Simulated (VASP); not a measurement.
# La2O3 (P-3m1) in VASP: single point with LDA

Aim: the single point of La2O3 with LDA.

All numbers are computed with VASP 6.6.1; they aren't measurements. Logs are shortened: lines on timing, memory, paths and dates and some standing lists are left out, and cuts for length are marked.

## 1. The cell of the first run

Symmetry: P-3m1, No. 164, trigonal system. The conventional cell has a = 3.883 Å, b = 3.883 Å, c = 5.951 Å, α = 90.00°, β = 90.00°, γ = 120.00°. La (site symmetry 3m) has 7 O at 2.33 to 2.67 Å within 3.1 Å. Within 3.5 Å of O (site symmetry -3m) lie 6 La at 2.67 Å and 6 O at 3.07 Å. O (site symmetry 3m) has 4 La at 2.33 to 2.40 Å and 6 O at 2.84 to 3.07 Å within 3.1 Å.

## 2. Single point, LDA

Input file INCAR:

```
  PREC = Accurate
  ENCUT = 600
  EDIFF = 1E-6
  ISMEAR = 0
  SIGMA = 0.02
  LREAL = F
  LASPH = T
  NELM = 200
  ALGO = Normal
  ISIF = 2
  LWAVE = F
  LCHARG = T
  LELF = T
  LVHAR = T
  NBANDS = 28
  GGA_COMPAT = F
  LMAXMIX = 6
```

Input file KPOINTS:

```
Automatic mesh
0
Gamma
  9 9 4
```

Input file POSCAR:

```
La2O3
1.0
    3.8830421588      0.0000000000      0.0000000000
   -1.9415210794      3.3628131535      0.0000000000
    0.0000000000      0.0000000000      5.9509209387
La O
2 3
Direct
    0.3333333333      0.6666666667      0.2439838140
    0.6666666667      0.3333333333      0.7560161860
    0.0000000000      0.0000000000      0.0000000000
    0.3333333333      0.6666666667      0.6465902733
    0.6666666667      0.3333333333      0.3534097267
```

Potentials or basis: VASP PAW LDA potentials, release 64 (La, O).

The run is started by

```sh
cat potpaw_LDA.64/La/POTCAR potpaw_LDA.64/O/POTCAR > POTCAR
mpirun -np 1 vasp_std > vasp.out
```

OUTCAR:

```text
PREC = Accurate
   ENCUT = 600
   EDIFF = 1E-6
   ISMEAR = 0
   LREAL = F
   LASPH = T
   NELM = 200
   ISIF = 2

 ion  position               nearest neighbor table
   1  0.333  0.667  0.244-   5 2.33   5 2.33   5 2.33   4 2.40   3 2.67   3 2.67   3 2.67   2 3.67
                             2 3.67   2 3.67
   2  0.667  0.333  0.756-   4 2.33   4 2.33   4 2.33   5 2.40   3 2.67   3 2.67   3 2.67   1 3.67
                             1 3.67   1 3.67
   3  0.000  0.000  0.000-   1 2.67   2 2.67   2 2.67   1 2.67   2 2.67   1 2.67
   4  0.333  0.667  0.647-   2 2.33   2 2.33   2 2.33   1 2.40
   5  0.667  0.333  0.353-   1 2.33   1 2.33   1 2.33   2 2.40

  LATTYP: Found a hexagonal cell.
 ALAT       =     3.8830421588
 C/A-ratio  =     1.5325409036

  Lattice vectors:

 A1 = (   3.8830421588,   0.0000000000,   0.0000000000)
 A2 = (  -1.9415210794,   3.3628131535,   0.0000000000)
 A3 = (   0.0000000000,   0.0000000000,   5.9509209387)

Analysis of symmetry for initial positions (statically):
=====================================================================
 Subroutine PRICEL returns:
 Original cell was already a primitive cell.

 Routine SETGRP: Setting up the symmetry group for a
 hexagonal supercell.

 Subroutine GETGRP returns: Found 12 space group operations
 (whereof 12 operations were pure point group operations)
 out of a pool of 24 trial point group operations.

The static configuration has the point symmetry D_3d.

Analysis of symmetry for dynamics (positions and initial velocities):
=====================================================================
 Subroutine PRICEL returns:
 Original cell was already a primitive cell.

 Routine SETGRP: Setting up the symmetry group for a
 hexagonal supercell.

 Subroutine GETGRP returns: Found 12 space group operations
 (whereof 12 operations were pure point group operations)
 out of a pool of 24 trial point group operations.

The dynamic configuration has the point symmetry D_3d.

 Subroutine INISYM returns: Found 12 space group operations
 (whereof 12 operations are pure point group operations),
 and found     1 'primitive' translations

----------------------------------------------------------------------------------------

                                     Primitive cell

  volume of cell :      77.7068

[... 87 lines left out ...]
   ICHARG =      2    charge: 1-file 2-atom 10-const
   ISPIN  =      1    spin polarized calculation?
   LNONCOLLINEAR =      F non collinear calculations
   LSORBIT =      F    spin-orbit coupling
   LASPH  =      T    aspherical Exc in radial PAW
   ENCUT  =  600.0 eV  44.10 Ry    6.64 a.u.   7.76  7.76 11.89*2*pi/ulx,y,z
   NELM   =    200;   NELMIN=  2; NELMDL= -5     # of ELM steps
   EDIFF  = 0.1E-05   stopping-criterion for ELM
   LREAL  =      F    real-space projection
   EDIFFG = 0.1E-04   stopping-criterion for IOM
   NSW    =      0    number of steps for IOM
   IBRION =     -1    ionic relax: 0-MD 1-quasi-New 2-CG
   NFREE  =      0    steps in history (QN), initial steepest desc. (CG)
   ISIF   =      2    stress and relaxation
   ISYM   =      2    0-nonsym 1-usesym 2-fastsym
   POTIM  = 0.5000    time-step for ionic-motion
   TEBEG  =    0.0;   TEEND  =   0.0 temperature during run
   PSTRESS=    0.0 pullay stress
   NELECT =      40.0000    total number of electrons
   NUPDOWN=      -1.0000    fix difference up-down
   EMIN   =  10.00;   EMAX   =-10.00  energy-range for DOS
   EFERMI =   0.00;   METHOD = LEGACY
   ISMEAR =     0;   SIGMA  =   0.02  broadening in eV -4-tet -1-fermi 0-gaus
   EFERMI_NEDOS =   21; number of points for ismear=-14 and -15
   IALGO  =     38    algorithm
   IMIX   =      4    mixing-type and parameters
     AMIX     =   0.40;   BMIX     =  1.00
     AMIX_MAG =   1.60;   BMIX_MAG =  1.00
  volume/ion in A,a.u.               =      15.54       104.88
  Fermi-wavevector in a.u.,A,eV,Ry     =   1.312024  2.479366 23.421168  1.721407
  Thomas-Fermi vector in A             =   2.442445
   LORBIT       =      0    0 simple, 1 ext, 2 COOP (PROOUT), +10 PAW based schemes
   GGA     = CA    functional components
   LHFCALC =     F    Hartree Fock is set to
   AEXX    =    0.0000 exact exchange contribution
   IVDW    =     0    specifies the selected vdW correction
   LEPSILON=     F    determine dielectric tensor
   LRPA    =     F    only Hartree local field effects (RPA)
 non-spin polarized calculation
 Gauss-broadening in eV      SIGMA  =   0.02
  energy-cutoff  :      600.00
  volume of cell :       77.71
 maximum number of plane-waves:      2621
 NGX is ok and might be reduce to    32

 number of electron      39.9999994 magnetization

 Free energy of the ion-electron system (eV)
  ---------------------------------------------------
  ext. energy  EPLUGINS =         0.00000000
  ---------------------------------------------------
  free energy    TOTEN  =       -45.90518380 eV

  energy without entropy =      -45.90518380  energy(sigma->0) =      -45.90518380

 E-fermi :   6.3583     XC(G=0): -11.1855

 val. band max:        6.1832211585   @ k =   0.4444  -0.0000   0.5000
 cond. band min:       9.9332304238   @ k =   0.3333   0.3333   0.0000
 fundamental gap:      3.7500092654
 Fermi energy:         6.3582583123

 k-point     1 :       0.0000    0.0000    0.0000
  band No.  band energies     occupation
      1     -23.3137      2.00000
      2     -22.9824      2.00000
      3     -10.7217      2.00000
      4      -9.2781      2.00000
      5      -8.8533      2.00000
      6      -6.8109      2.00000
[... 733 lines left out ...]
     27      11.7152      0.00000
     28      11.8165      0.00000

 [... further k-points ...]
[... 5 lines left out ...]
  --------------------------------------------------------------------------------------
  -------------------------------------------------------------------------------------
  Total       -0.0987706     -0.0987706     -0.1035623      0.0000000      0.0000000      0.0000000
  in kB       -2.0364753     -2.0364753     -2.1352714      0.0000000      0.0000000      0.0000000
  external PRESSURE =      -2.0694073 kB  Pullay stress =       0.0000000 kB

 VOLUME and BASIS-vectors are now :
 -----------------------------------------------------------------------------
  energy-cutoff  :      600.00
  volume of cell :       77.71
      direct lattice vectors                 reciprocal lattice vectors
     3.883042159  0.000000000  0.000000000     0.257530039  0.148685038  0.000000000
    -1.941521079  3.362813153  0.000000000     0.000000000  0.297370075  0.000000000
     0.000000000  0.000000000  5.950920939     0.000000000  0.000000000  0.168041218

 POSITION                                       TOTAL-FORCE (eV/Angst)
 -----------------------------------------------------------------------------------
     -0.00000      2.24188      1.45193        -0.000000      0.000000     -0.009145
      1.94152      1.12094      4.49899         0.000000     -0.000000      0.009145
      0.00000      0.00000      0.00000         0.000000      0.000000      0.000000
     -0.00000      2.24188      3.84781        -0.000000     -0.000000      0.000174
      1.94152      1.12094      2.10311        -0.000000      0.000000     -0.000174
 -----------------------------------------------------------------------------------
    total drift:                               -0.000000      0.000000     -0.000000

  FREE ENERGIE OF THE ION-ELECTRON SYSTEM (eV)
  ---------------------------------------------------
  free  energy   TOTEN  =       -45.9051838048 eV

  energy  without entropy=      -45.9051838048  energy(sigma->0) =      -45.90518380
```

stdout:

```text
POSCAR found type information on POSCAR LaO
 POSCAR found :  2 types and       5 ions
 scaLAPACK will be used
 LDA part: xc-table for (Slater(with rela. corr.)+CA(PZ))
 , standard interpolation
 POSCAR, INCAR and KPOINTS ok, starting setup
 FFT: planning ... GRIDC
 FFT: planning ... GRID_SOFT
 FFT: planning ... GRID
 WAVECAR not read
 entering main loop
```

It took 2.5 min on 1 thread of Intel Xeon 8481C, shared host; peak memory 0.25 GiB.

Results:

* Free energy: -45.9052 eV
* Pressure: -0.2 GPa
* Largest force: 0.009 eV/Å
* Band gap on the k mesh: 3.75 eV (least direct gap 3.80 eV)

Forces in eV/Å, atoms in the order of the input:
```
La   0.000  0.000 -0.009
La   0.000  0.000  0.009
O    0.000  0.000  0.000
O    0.000  0.000  0.000
O    0.000  0.000  0.000
```

Levels at points of the mesh, in eV from the valence-band top:
```tsv
k point	band 16	band 17	band 18	band 19	band 20	band 21	band 22	band 23	band 24	band 25
(0.00, 0.00, 0.00)	-2.14	-1.82	-0.47	-0.47	-0.19	4.28	4.51	4.51	5.37	5.48
(0.00, 0.00, 0.50)	-2.02	-1.10	-0.91	-0.34	-0.34	4.69	4.69	4.69	5.09	5.49
```

Caveat: spin-orbit coupling is left out, which moves the levels of the heavy elements.
